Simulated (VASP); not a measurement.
**Zn36H9C3NO36: single point with PBEsol**

Zn36H9C3NO36, a slab with vacuum:

```
Zn O N C H
1.0
     9.75000    0.00000    0.00000
     0.00000   10.41400    0.00000
     0.00000    0.00000   22.06736
Zn O N C H
36 36 1 3 9
Direct
  0.16667 0.00000 0.11329
  0.00000 0.25000 0.15580
  0.99910 0.00215 0.24280
  0.16615 0.25355 0.28192
  0.16633 0.00063 0.37342
  0.00028 0.27392 0.39806
  0.16667 0.50000 0.11329
  0.00000 0.75000 0.15580
  0.99983 0.50366 0.24284
  0.16974 0.75374 0.28431
  0.16727 0.50546 0.37345
  0.00197 0.77170 0.39689
  0.50000 0.00000 0.11329
  0.33333 0.25000 0.15580
  0.33318 0.00197 0.24292
  0.50043 0.25331 0.28194
  0.49943 0.00067 0.37369
  0.33308 0.26837 0.39661
  0.50000 0.50000 0.11329
  0.33333 0.75000 0.15580
  0.33336 0.50271 0.24267
  0.49726 0.75397 0.28407
  0.49933 0.50501 0.37324
  0.33488 0.76425 0.41446
  0.83333 0.00000 0.11329
  0.66667 0.25000 0.15580
  0.66726 0.00213 0.24281
  0.83330 0.25417 0.28244
  0.83295 0.00367 0.37563
  0.66609 0.27402 0.39802
  0.83333 0.50000 0.11329
  0.66667 0.75000 0.15580
  0.66698 0.50361 0.24284
  0.83354 0.75412 0.28164
  0.83348 0.50400 0.37506
  0.66592 0.77164 0.39669
  0.16667 0.18850 0.11329
  0.00000 0.43850 0.15580
  0.99931 0.19197 0.24274
  0.16647 0.44359 0.28475
  0.16468 0.19222 0.36970
  0.00127 0.44943 0.41442
  0.16667 0.68850 0.11329
  0.00000 0.93850 0.15580
  0.00174 0.69299 0.24327
  0.16585 0.94376 0.28408
  0.17085 0.69501 0.37134
  0.99997 0.94697 0.41439
  0.50000 0.18850 0.11329
  0.33333 0.43850 0.15580
  0.33327 0.19197 0.24283
  0.50022 0.44334 0.28466
  0.50162 0.19217 0.36977
  0.33308 0.44421 0.41262
  0.50000 0.68850 0.11329
  0.33333 0.93850 0.15580
  0.33342 0.69169 0.24251
  0.50056 0.94394 0.28422
  0.49747 0.69459 0.37097
  0.33265 0.94787 0.41098
  0.83333 0.18850 0.11329
  0.66667 0.43850 0.15580
  0.66732 0.19197 0.24273
  0.83341 0.44422 0.28535
  0.83318 0.19412 0.37075
  0.66553 0.44944 0.41418
  0.83333 0.68850 0.11329
  0.66667 0.93850 0.15580
  0.66532 0.69295 0.24324
  0.83317 0.94415 0.28569
  0.83397 0.69374 0.36986
  0.66598 0.94674 0.41454
  0.33811 0.72074 0.50788
  0.19655 0.68941 0.52662
  0.43024 0.61272 0.52303
  0.38464 0.83879 0.53898
  0.16159 0.60282 0.50288
  0.19166 0.67237 0.57597
  0.12879 0.77035 0.51548
  0.39607 0.52648 0.49883
  0.43049 0.59581 0.57244
  0.53509 0.63541 0.50854
  0.31819 0.91894 0.52599
  0.48931 0.86198 0.52440
  0.38293 0.82480 0.58856
```

```yaml
Program: VASP 6.6.1
Task: single point
Functional: PBEsol
Potentials_or_basis: VASP PAW PBE potentials, release 64 (Zn, O, N, C, H)
Cutoff: 520 eV
k_mesh: 1 × 1 × 1
Occupations: gaussian, width 0.03 eV
Spin: no spin polarisation
```

The largest force is 1.831 eV/Å. The band gap on the k mesh is 0.66 eV.

Forces on the atoms (eV/Å):
```
Zn   0.008  1.208  1.363
Zn  -0.007 -0.794 -0.684
Zn   0.002  0.009 -0.017
Zn  -0.003  0.005  0.020
Zn  -0.008 -0.020  0.002
Zn  -0.002  0.062 -0.146
Zn   0.001  1.237  1.349
Zn   0.042 -0.794 -0.617
Zn  -0.001  0.006 -0.018
Zn  -0.007  0.005  0.002
Zn  -0.017 -0.033  0.004
Zn   0.009  0.059 -0.125
Zn  -0.009  1.208  1.363
Zn   0.000 -0.798 -0.680
Zn   0.006  0.019 -0.027
Zn   0.004  0.003  0.019
Zn   0.009 -0.026  0.001
Zn   0.000  0.058 -0.151
Zn  -0.001  1.236  1.350
Zn  -0.002 -0.785 -0.649
Zn   0.000  0.010 -0.020
Zn   0.009  0.000  0.006
Zn   0.010 -0.027  0.016
Zn   0.004  0.006  0.084
Zn   0.001  1.217  1.346
Zn   0.008 -0.793 -0.684
Zn  -0.002  0.013 -0.017
Zn   0.001  0.006  0.023
Zn   0.003 -0.033  0.006
Zn   0.002  0.045 -0.152
Zn   0.001  1.215  1.350
Zn  -0.038 -0.794 -0.619
Zn  -0.004  0.007 -0.017
Zn   0.000  0.003  0.026
Zn   0.000 -0.028  0.001
Zn   0.003  0.067 -0.133
O   -0.001 -0.585  0.275
O   -0.008  0.182 -0.629
O    0.001 -0.001 -0.001
O    0.006 -0.009  0.006
O    0.003  0.013 -0.002
O   -0.004 -0.061 -0.175
O   -0.011 -0.611  0.252
O   -0.029  0.171 -0.678
O   -0.003 -0.002  0.001
O    0.001 -0.008  0.011
O   -0.023  0.007 -0.007
O   -0.005 -0.043 -0.189
O    0.002 -0.586  0.275
O    0.001  0.154 -0.669
O   -0.004 -0.003 -0.003
O   -0.004 -0.005  0.009
O   -0.003  0.021  0.001
O    0.008 -0.030 -0.131
O    0.014 -0.611  0.253
O    0.002  0.178 -0.692
O   -0.001 -0.001  0.004
O   -0.003 -0.007  0.015
O    0.013  0.006 -0.008
O    0.002 -0.041 -0.119
O   -0.001 -0.590  0.266
O    0.009  0.182 -0.633
O    0.000 -0.003 -0.005
O    0.000 -0.011  0.004
O   -0.002  0.022  0.002
O    0.009 -0.057 -0.176
O    0.001 -0.600  0.289
O    0.024  0.172 -0.679
O    0.007 -0.003 -0.002
O    0.002 -0.006 -0.003
O   -0.006  0.008 -0.004
O    0.007 -0.044 -0.192
N   -0.008  0.003 -0.002
C    0.324  0.079 -0.086
C   -0.201  0.284 -0.028
C   -0.116 -0.293 -0.143
H   -0.044 -0.143 -0.088
H    0.015 -0.016  0.138
H   -0.086  0.129 -0.031
H   -0.073 -0.159 -0.132
H   -0.013  0.001  0.140
H    0.143  0.033 -0.049
H   -0.092  0.115 -0.050
H    0.137  0.029 -0.045
H   -0.011 -0.039  0.135
```

Levels at points of the mesh, in eV from the valence-band top:
```csv
k point,band 335,band 336,band 337,band 338,band 339,band 340
"(0.00, 0.00, 0.00)",-0.24,-0.16,0.00,0.66,1.78,2.26
```

Run time: 17 min on 4 MPI ranks on AMD EPYC 7R13 Processor (Zen 3), with other jobs on the host, peak memory 0.67 GiB a rank.

Caveat: the k points lie up to 0.64 Å⁻¹ apart; there is no dipole correction, which matters where the two faces differ; semilocal functionals underestimate gaps, and a narrow one can read as zero; the PAW data sets were made with another functional, which shifts forces and pressure a little.
